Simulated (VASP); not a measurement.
# GaP: single point with PBE

GaP:

```
Ga P
1.0
    -5.45162    5.45162   -5.45162
     5.45162    5.45162    5.45162
     5.45162   -5.45162   -5.45162
Ga P
16 16
Cartesian
  0.0000 0.0000 0.0000
  5.4516 -2.7258 -2.7258
  5.4516 0.0000 0.0000
  5.4516 2.7258 2.7258
  2.7258 -2.7258 -5.4516
  2.7258 0.0000 -2.7258
  2.7258 2.7258 0.0000
  2.7258 5.4516 2.7258
  0.0000 0.0000 -5.4516
  0.0000 2.7258 -2.7258
  0.0000 5.4516 0.0000
  5.4516 2.7258 -2.7258
  -2.7258 2.7258 -5.4516
  -2.7258 5.4516 -2.7258
  2.7258 2.7258 -5.4516
  2.7258 5.4516 -2.7258
  4.0887 -4.0887 -4.0887
  4.0887 -1.3629 -1.3629
  4.0887 1.3629 1.3629
  4.0887 4.0887 4.0887
  1.3629 -1.3629 -4.0887
  1.3629 1.3629 -1.3629
  1.3629 4.0887 1.3629
  6.8145 1.3629 -1.3629
  -1.3629 1.3629 -4.0887
  -1.3629 4.0887 -1.3629
  4.0887 1.3629 -4.0887
  4.0887 4.0887 -1.3629
  -4.0887 4.0887 -4.0887
  1.3629 1.3629 -6.8145
  1.3629 4.0887 -4.0887
  1.3629 6.8145 -1.3629
```

- Program: VASP 6.6.1
- Task: single point
- Functional: PBE
- Potentials or basis: VASP PAW PBE potentials, release 64 (Ga_d, P)
- Cutoff: 500 eV
- k mesh: 1 × 1 × 1
- Occupations: fermi-dirac, width 0.01 eV
- Spin: no spin polarisation
- Dipole correction: no
- Further INCAR settings: LREAL = Auto; ALGO = Normal; EDIFF = 1e-06; NBANDS = 166

| Property | Result |
| --- | --- |
| Pressure | 3.1 GPa |
| Band gap on the k mesh | 1.61 eV |

Levels at points of the mesh, in eV from the valence-band top:
```csv
k point,band 140,band 141,band 142,band 143,band 144,band 145,band 146,band 147,band 148,band 149
"(0.00, 0.00, 0.00)",-1.21,-1.21,0.00,0.00,0.00,1.61,1.61,1.61,1.78,1.78
```

Wall time 9.4 min on 1 thread of Intel Xeon 8481C (shared host), peak memory 0.66 GiB.

Caveat: the k points lie up to 0.81 Å⁻¹ apart, too coarse for converged energies, forces and pressures; an odd mesh through Γ misses points on the zone boundary, where band edges can lie.
